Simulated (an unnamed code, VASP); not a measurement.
Mg3Zn2O5: VASP beside the unnamed code

```
Mg Zn O
1.0
    -1.51835    2.14114    7.56554
     1.51835   -2.14114    7.56554
     1.51835    2.14114   -7.56554
Mg Zn O
3 2 5
Direct
  0.40046 0.40046 0.00000
  0.59954 0.59954 0.00000
  0.00000 0.00000 0.00000
  0.80039 0.80039 0.00000
  0.19961 0.19961 0.00000
  0.09752 0.59752 0.50000
  0.30243 0.80243 0.50000
  0.50000 0.00000 0.50000
  0.69757 0.19757 0.50000
  0.90248 0.40248 0.50000
```

Alike in both runs: functional PBE; k mesh 6 × 6 × 6; occupations gaussian, width 0.1 eV; no spin polarisation.

The unnamed code relaxed the structure, and its values are those at the end. VASP's run is a single point on that final structure, the one shown.

```csv
,VASP,unnamed code
version,VASP 6.6.1,unnamed code
potentials or method,"VASP PAW PBE potentials, release 64 (Mg, Zn, O)","scalar-relativistic, plane waves, PAW"
plane-wave cutoff (eV),520,420
valence electrons in the cell,60,84
```

```tsv
	VASP	unnamed code	unnamed code less VASP
gap on the k mesh at the Fermi level (eV)	2.50	2.53	+0.027
least direct gap on the mesh (eV)	2.77	2.80	+0.025
pressure (GPa)	0.0	0.0	+0.05
rms of the force components (eV/Å)	0.024	0.005	-0.0181
```

VASP's potentials hold 60 valence electrons a cell and the unnamed code's 84, so a difference there can come from the potentials and not from the codes.

The k mesh is coarse, so the values compare programs but aren't converged.

How long it took:

|  | VASP | unnamed code |
| --- | --- | --- |
| wall time | not given | 37 s |
| run on | 1 core | 4 threads |
| processor | Intel Xeon Platinum 8259CL (Skylake/Cascade Lake) | Arm Neoverse V1 |
| launch command | `mpirun -np 1 vasp_std > vasp.out` | `dft run input.yaml --threads 4 --pin off --max-ram 8192MiB --backend cpu --events-out ev --progress --plain --runs-dir out` |

Each run was timed once on a host shared with other jobs, which can slow it. The unnamed code's time covers its whole relaxation, of 8 steps. The unnamed code was a development build.
